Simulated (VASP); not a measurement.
# Be (P6_3/mmc) in VASP: notebook, part 2 of 2

VASP 6.6.1. Earlier steps stand in the parts before.

### 3 Single point, PBE (strain -0.025 along x and y, +0.000 along z)

File INCAR:

```
PREC = Accurate ; ENCUT = 600
EDIFF = 1E-6 ; ISMEAR = 0
SIGMA = 0.15 ; LREAL = F
LASPH = T ; NELM = 120
ALGO = Normal ; ISIF = 2
LWAVE = F ; LCHARG = F
GGA = PE ; NBANDS = 9
GGA_COMPAT = F
```

File KPOINTS:

```
Automatic mesh
0
Gamma
  24 24 14
```

File POSCAR:

```
Be
1.0
    2.2420144353      0.0000000000      0.0000000000
   -1.1210072177      1.9416414566      0.0000000000
    0.0000000000      0.0000000000      3.6009000000
Be
2
Direct
    0.3333333333      0.6666666667      0.2500000000
    0.6666666667      0.3333333333      0.7500000000
```

Potentials or basis: VASP PAW PBE potentials, release 64 (Be).

On the command line:

```
$ cat potpaw_PBE.64/Be/POTCAR > POTCAR
$ mpirun -np 1 vasp_std > vasp.out
```

OUTCAR:

```text
PREC = Accurate
   ENCUT = 600
   EDIFF = 1E-6
   ISMEAR = 0
   LREAL = F
   LASPH = T
   NELM = 120
   ISIF = 2
   GGA = PE

 ion  position               nearest neighbor table
   1  0.333  0.667  0.250-   2 2.22   2 2.22   2 2.22   2 2.22   2 2.22   2 2.22
   2  0.667  0.333  0.750-   1 2.22   1 2.22   1 2.22   1 2.22   1 2.22   1 2.22

  LATTYP: Found a hexagonal cell.
 ALAT       =     2.2420144353
 C/A-ratio  =     1.6061002745

  Lattice vectors:

 A1 = (   2.2420144353,   0.0000000000,   0.0000000000)
 A2 = (  -1.1210072177,   1.9416414566,   0.0000000000)
 A3 = (   0.0000000000,   0.0000000000,   3.6009000000)

Analysis of symmetry for initial positions (statically):
=====================================================================
 Subroutine PRICEL returns:
 Original cell was already a primitive cell.

 Routine SETGRP: Setting up the symmetry group for a
 hexagonal supercell.

 Subroutine GETGRP returns: Found 24 space group operations
 (whereof 12 operations were pure point group operations)
 out of a pool of 24 trial point group operations.

[... 164 lines left out ...]

 E-fermi :   7.1492     XC(G=0): -10.6349

 val. band max:        7.1469616923   @ k =   0.2917   0.2917   0.0000
 cond. band min:       7.1520761799   @ k =   0.2917   0.2917   0.0000
 fundamental gap:      0.0051144876
 Fermi energy:         7.1491797814

 k-point     1 :       0.0000    0.0000    0.0000
  band No.  band energies     occupation
      1      -4.3034      2.00000
      2       2.4422      2.00000
      3       7.9013      0.00000
      4      23.6067      0.00000
      5      23.6067      0.00000
      6      26.3621      0.00000
      7      26.3621      0.00000
      8      27.7105      0.00000
      9      34.5804      0.00000
[... 265 lines left out ...]
 k-point    24 :       0.4583    0.0417    0.0000
  band No.  band energies     occupation
      1       2.0121      2.00000
      2       4.2419      2.00000
      3      10.5823      0.00000
      4      13.6342      0.00000
      5      13.8044      0.00000
      6      15.7257      0.00000
      7      18.2292      0.00000
      8      24.0632      0.00000
      9      27.4624      0.00000

 [... further k-points ...]
[... 5 lines left out ...]
  --------------------------------------------------------------------------------------
  -------------------------------------------------------------------------------------
  Total        0.3481842      0.3481842     -0.3663180     -0.0000000      0.0000000      0.0000000
  in kB       35.5877996     35.5877996    -37.4412495     -0.0000000      0.0000000      0.0000000
  external PRESSURE =      11.2447832 kB  Pullay stress =       0.0000000 kB

 VOLUME and BASIS-vectors are now :
 -----------------------------------------------------------------------------
  energy-cutoff  :      600.00
  volume of cell :       15.68
      direct lattice vectors                 reciprocal lattice vectors
     2.242014435  0.000000000  0.000000000     0.446027458  0.257514073  0.000000000
    -1.121007218  1.941641457  0.000000000     0.000000000  0.515028146  0.000000000
     0.000000000  0.000000000  3.600900000     0.000000000  0.000000000  0.277708351

 POSITION                                       TOTAL-FORCE (eV/Angst)
 -----------------------------------------------------------------------------------
     -0.00000      1.29443      0.90023         0.000000     -0.000000      0.000000
      1.12101      0.64721      2.70068        -0.000000      0.000000      0.000000
 -----------------------------------------------------------------------------------
    total drift:                                0.000000     -0.000000      0.000000

  FREE ENERGIE OF THE ION-ELECTRON SYSTEM (eV)
  ---------------------------------------------------
  free  energy   TOTEN  =        -7.5277942240 eV

  energy  without entropy=       -7.5253021369  energy(sigma->0) =       -7.52654818
```

OSZICAR:

```text
N       E                     dE             d eps       ncg     rms          rms(c)
DAV:   1    -0.200414244625E+01   -0.20041E+01   -0.19118E+03  8824   0.408E+02
DAV:   2    -0.752839183080E+01   -0.55242E+01   -0.53979E+01 13261   0.610E+01
DAV:   3    -0.759288538643E+01   -0.64494E-01   -0.64007E-01 10042   0.444E+00
DAV:   4    -0.759299093761E+01   -0.10555E-03   -0.10554E-03 10882   0.185E-01
DAV:   5    -0.759299100987E+01   -0.72266E-07   -0.71995E-07  9831   0.467E-03    0.121E+00
DAV:   6    -0.754627750270E+01    0.46714E-01   -0.60508E-03  9558   0.814E-01    0.744E-01
DAV:   7    -0.752782025724E+01    0.18457E-01   -0.64620E-03  9585   0.848E-01    0.275E-02
DAV:   8    -0.752779520559E+01    0.25052E-04   -0.14814E-05  9661   0.327E-02    0.968E-03
DAV:   9    -0.752779422403E+01    0.98156E-06   -0.28790E-06  9889   0.146E-02
   1 F= -.75277942E+01 E0= -.75265482E+01  d E =-.249209E-02
```

stdout:

```text
POSCAR found type information on POSCAR Be
 POSCAR found :  1 types and       2 ions
 scaLAPACK will be used
 LDA part: xc-table for (Slater+PW92), standard interpolation
 POSCAR, INCAR and KPOINTS ok, starting setup
 FFT: planning ... GRIDC
 FFT: planning ... GRID_SOFT
 FFT: planning ... GRID
 WAVECAR not read
 entering main loop
```

Wall time 40 s (1 thread of Intel Xeon (Emerald Rapids), shared host); peak memory 0.18 GiB.

What came out:

- Free energy: -7.5278 eV
- Pressure: 1.1 GPa
- Band gap on the k mesh: zero (bands 2 and 3 overlap by 1.95 eV)

Stress tensor (GPa, compression positive):
```
 3.56  0.00  0.00
 0.00  3.56  0.00
 0.00  0.00 -3.74
```

Caveat: the cell differs from its parent crystal (strain -0.025 along x and y, +0.000 along z); the stress differs along the axes, from -4 to 4 GPa.

### 4 Single point, PBE (strain +0.025 along x and y, -0.050 along z)

File INCAR:

```
ALGO     = Normal         # electronic algorithm
EDIFF    = 1E-6           # SCF threshold, eV
ENCUT    = 600            # plane-wave cutoff, eV
GGA      = PE             # functional
GGA_COMPAT= F            
ISIF     = 2              # what is computed and relaxed
ISMEAR   = 0              # smearing method
LASPH    = T              # aspherical terms in the spheres
LCHARG   = F              # write CHGCAR
LREAL    = F              # projectors in reciprocal space
LWAVE    = F              # write WAVECAR
NBANDS   = 9              # bands
NELM     = 120            # most SCF steps
PREC     = Accurate       # precision mode
SIGMA    = 0.15           # smearing width, eV
```

File KPOINTS:

```
k-points
0
Gamma
  24 24 14
```

File POSCAR:

```
Be
1.0
    2.3569895345      0.0000000000      0.0000000000
   -1.1784947673      2.0412128133      0.0000000000
    0.0000000000      0.0000000000      3.4208550000
Be
2
Direct
    0.3333333333      0.6666666667      0.2500000000
    0.6666666667      0.3333333333      0.7500000000
```

On the command line:

```
$ cat potpaw_PBE.64/Be/POTCAR > POTCAR
$ mpirun -np 1 vasp_std > vasp.out
```

Run time: 41 s. Hardware: 1 thread of Intel Xeon 8481C, shared host; peak memory 0.19 GiB.

Results (log left out):

```yaml
Free_energy: -7.4618 eV
Pressure: -2.9 GPa
Band_gap_on_the_k_mesh: zero (bands 2 and 3 overlap by 2.45 eV)
```

Stress tensor (GPa, compression positive):
```
-10.48   0.00   0.00
  0.00 -10.48   0.00
  0.00   0.00  12.37
```

Levels at points of the mesh, in eV from the Fermi level:
```tsv
k point	band 1	band 2	band 3	band 4	band 5	band 6
(0.00, 0.00, 0.00)	-10.98	-3.34	2.54	14.06	14.06	17.26
(0.50, 0.00, 0.00)	-4.98	-3.30	3.90	6.89	7.67	8.02
(0.00, 0.00, 0.50)	-8.61	-8.61	12.97	12.97	16.01	16.01
(0.50, 0.00, 0.50)	-3.47	-3.47	1.40	1.40	10.93	10.93
```

Caveat: the cell differs from its parent crystal (strain +0.025 along x and y, -0.050 along z); the stress differs along the axes, from -10 to 12 GPa.

### 5 Single point, PBE (strain +0.050 along x and y, -0.025 along z)

File INCAR:

```
PREC = Accurate ; ENCUT = 600
EDIFF = 1E-6 ; ISMEAR = 0
SIGMA = 0.15 ; LREAL = F
LASPH = T ; NELM = 120
ALGO = Normal ; ISIF = 2
LWAVE = F ; LCHARG = F
GGA = PE ; NBANDS = 9
GGA_COMPAT = F
```

File KPOINTS:

```
regular mesh
0
Gamma
  24 24 14
```

File POSCAR:

```
Be
1.0
    2.4144770842      0.0000000000      0.0000000000
   -1.2072385421      2.0909984917      0.0000000000
    0.0000000000      0.0000000000      3.5108775000
Be
2
Direct
    0.3333333333      0.6666666667      0.2500000000
    0.6666666667      0.3333333333      0.7500000000
```

On the command line:

```
$ cat potpaw_PBE.64/Be/POTCAR > POTCAR
$ mpirun -np 1 vasp_std > vasp.out
```

Run time: 40 s. Hardware: 1 thread of Intel Xeon (Emerald Rapids), shared host; peak memory 0.19 GiB.

Results (log left out):

- Free energy: -7.4113 eV
- Pressure: -10.2 GPa
- Band gap on the k mesh: zero (bands 2 and 3 overlap by 2.39 eV)

Stress tensor (GPa, compression positive):
```
-16.18   0.00   0.00
  0.00 -16.18   0.00
  0.00   0.00   1.86
```

Levels at points of the mesh, in eV from the Fermi level:
| k point | band 1 | band 2 | band 3 | band 4 | band 5 |
| --- | --- | --- | --- | --- | --- |
| (0.00, 0.00, 0.00) | -10.60 | -3.19 | 2.22 | 13.28 | 13.28 |
| (0.50, 0.00, 0.00) | -4.73 | -3.25 | 3.68 | 6.57 | 7.12 |
| (0.00, 0.00, 0.50) | -8.31 | -8.31 | 12.18 | 12.18 | 15.10 |
| (0.50, 0.00, 0.50) | -3.28 | -3.28 | 1.17 | 1.17 | 10.34 |

Caveat: the cell differs from its parent crystal (strain +0.050 along x and y, -0.025 along z); the stress differs along the axes, from -16 to 2 GPa.

### 6 The runs side by side

| cell | gap on the mesh (eV) | pressure (GPa) |
| --- | --- | --- |
| a = 2.185, b = 2.185, c = 3.781 Å, angles 90.0, 90.0, 120.0°, 2 atoms | none | 2.7 |
| a = 2.242, b = 2.242, c = 3.601 Å, angles 90.0, 90.0, 120.0°, 2 atoms | none | 1.1 |
| a = 2.357, b = 2.357, c = 3.421 Å, angles 90.0, 90.0, 120.0°, 2 atoms | none | -2.9 |
| a = 2.414, b = 2.414, c = 3.511 Å, angles 90.0, 90.0, 120.0°, 2 atoms | none | -10.2 |

Alike in all rows: task single point; level PBE; potentials or basis VASP PAW PBE potentials, release 64 (Be); no spin polarisation; k mesh 24 × 24 × 14; cutoff (eV) 600; smearing gaussian 0.15 eV.

Caveats: the stress differs along the axes, from -15 to 12 GPa (at least some runs); the stress differs along the axes, from -4 to 4 GPa (at least some runs); the stress differs along the axes, from -10 to 12 GPa (at least some runs); the stress differs along the axes, from -16 to 2 GPa (at least some runs).

Absolute energies hang on the potentials; compare differences alone.

The gap in the log of VASP goes by the Fermi energy; the results here count the filled bands.